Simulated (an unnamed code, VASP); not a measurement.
## One calculation of Cu, two programs

```
Cu
1.0
     0.00000    1.75981    1.75981
     1.75981    0.00000    1.75981
     1.75981    1.75981    0.00000
Cu
1
Direct
  0.00000 0.00000 0.00000
```

Alike in both runs: functional LDA; k mesh 10 × 10 × 10; occupations gaussian, width 0.1 eV; no spin polarisation.

The unnamed code relaxed the structure, and its values are those at the end. VASP's run is a single point on that final structure, the one shown.

|  | VASP | unnamed code |
| --- | --- | --- |
| version | VASP 6.6.1 | unnamed code |
| potentials or method | VASP PAW LDA potentials, release 64 (Cu), cutoff 520 eV | scalar-relativistic, plane waves, PAW |
| valence electrons in the cell | 11 | 19 |

|  | VASP | unnamed code | unnamed code less VASP |
| --- | --- | --- | --- |
| gap on the k mesh at the Fermi level (eV) | none | none | - |
| pressure (GPa) | 1.0 | -0.3 | -1.24 |

LDA's correlation is that of Perdew and Zunger in VASP and of Perdew and Wang (1992) in the unnamed code. A gap of «none» marks a metal or a gap that the smearing closes. VASP's potentials hold 11 valence electrons a cell and the unnamed code's 19, so a difference there can come from the potentials and not from the codes.

Time and hardware:

- unnamed code: 1.3 s of wall time on 4 threads of an Arm Neoverse V2, started by `dft run input.yaml --threads 4 --pin off --max-ram 10240MiB --backend cpu --events-out ev --progress --plain --runs-dir out`.

Each time is that of a single run on a shared host, so it is rough. The unnamed code's time covers its whole relaxation, of 5 steps. The unnamed code was a development build.
